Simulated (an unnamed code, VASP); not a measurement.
## Two plane-wave programs on Si2Mo

```
Si Mo
1.0
     3.21660    0.00000    0.00000
     0.00000    3.21660    0.00000
     0.00000    0.00000   31.32565
Si Mo
4 2
Direct
  0.00000 0.00000 0.31923
  0.00000 0.00000 0.39956
  0.50000 0.50000 0.44158
  0.50000 0.50000 0.52872
  0.50000 0.50000 0.35732
  0.00000 0.00000 0.48234
```

Alike in both runs: task single point; functional PBE; k mesh 10 × 10 × 1; occupations methfessel-paxton of order 1, width 0.1 eV; no spin polarisation.

|  | VASP | unnamed code |
| --- | --- | --- |
| version | VASP 6.6.1 | unnamed code |
| potentials or method | VASP PAW PBE potentials, release 64 (Si, Mo_sv), cutoff 400 eV | scalar-relativistic, plane waves, PAW |
| valence electrons in the cell | 44 | 44 |

```csv
,VASP,unnamed code,unnamed code less VASP
gap on the k mesh at the Fermi level (eV),none,none,-
rms of the force components (eV/Å),0.316,0.318,+0.0020
```

A gap of «none» marks a metal or a gap that the smearing closes. The unnamed code's warnings: xc potential rough in thin density.

How long it took:

- unnamed code: 2.7 s of wall time on 4 threads of an AMD EPYC 9R45 (Zen 5), started by `dft run input.yaml --threads 4 --pin off --max-ram 10240MiB --backend cpu --events-out ev --progress --plain --runs-dir out`.

Each run was timed once on a shared host, so it is rough. A time includes anything else that the run computed. The unnamed code was a development build.
